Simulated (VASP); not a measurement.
A run of VASP 6.6.1 is set up as follows.

The input INCAR:

```
PREC = Accurate ; ENCUT = 600
EDIFF = 1E-6 ; ISMEAR = 0
SIGMA = 0.1 ; LREAL = F
LASPH = T ; NELM = 60
ALGO = Normal ; ISIF = 3
LWAVE = F ; LCHARG = F
GGA = PE ; IBRION = 2
NSW = 100 ; EDIFFG = -0.01
```

The input KPOINTS:

```
regular mesh
0
Gamma
  12 12 8
```

The input POSCAR:

```
SbP5
1.0
    4.9827455702      0.0000000000      0.0000000000
   -2.4913727851      4.3151842444      0.0000000000
    0.0000000000      0.0000000000      5.3965988584
Sb P
1 5
Direct
    0.0000000000      0.0000000000      0.0000000000
    0.7417635851      0.0000000000      0.5000000000
    0.2582364149      0.2582364149      0.5000000000
    0.0000000000      0.7417635851      0.5000000000
    0.6666666667      0.3333333333      0.0000000000
    0.3333333333      0.6666666667      0.0000000000
```

Potentials or basis: VASP PAW PBE potentials, release 64 (Sb, P).

Command:

```sh
$ cat potpaw_PBE.64/Sb/POTCAR potpaw_PBE.64/P/POTCAR > POTCAR
$ mpirun -np 1 vasp_std > vasp.out
```

(1) What does it give for the relaxed volume?

(2) Estimate the space group after relaxing (to 0.1 Å).

(3) What does it give for the band gap on the k mesh?

(4) Predict the relaxed cell.

Answers

(1) 19.49 Å³/atom.

(2) P-62m (No. 189).

(3) zero (bands 15 and 16 overlap by 2.13 eV).

(4) a = 4.980 Å, b = 4.980 Å, c = 5.446 Å, α = 90.00°, β = 90.00°, γ = 120.00°.

Caveat: the highest band is partly filled, so the run has too few bands; spin-orbit coupling is left out, which moves the levels of the heavy elements.

The PBE cell relaxation behind this (6 atoms in its input) took 11 min of wall time on one MPI rank of Intel Xeon Platinum 8375C (Ice Lake). The host was shared, so the time is rough.
